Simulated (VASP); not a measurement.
Co:

```
CELL_PARAMETERS angstrom
2.42738 0.00000 0.00000
-1.21369 2.10217 0.00000
0.00000 0.00000 3.92305
ATOMIC_POSITIONS crystal
Co 0.33333 0.66667 0.25000
Co 0.66667 0.33333 0.75000
```

Base run:

```yaml
Program: VASP 6.6.1
Functional: LDA
Potentials_or_basis: VASP PAW LDA potentials, release 64 (Co_sv)
Cutoff: 690 eV
k_mesh: 15 × 15 × 8
Occupations: methfessel-paxton, width 0.1 eV
Spin: collinear spin, ferromagnetic start
Starting_moments: "[1.558, 1.558] μB"
```

Its results: pressure -1.2 GPa; net moment 3.01 μB per cell; site moments Co +1.53 μB.

**Question.** The run is repeated on the same cell with these changes: occupations from methfessel-paxton, width 0.1 eV to methfessel-paxton, width 0.6 eV. What comes out?

**Answer.** Pressure -3.4 GPa; net moment 2.78 μB per cell; site moments Co +1.42 μB.

Caveats: the cell stands under tension (at least some runs); so wide a smearing shifts energies and pressures (at least some runs).

Cost: of two timed runs behind this (LDA single point; inputs of 2 atoms), the shorter needed 1.9 min of wall time and the longer 2 min, on one MPI rank of Intel Xeon 6975P-C (Granite Rapids) or Intel Xeon Platinum 8488C (Sapphire Rapids). The hosts were shared, so the times are rough.
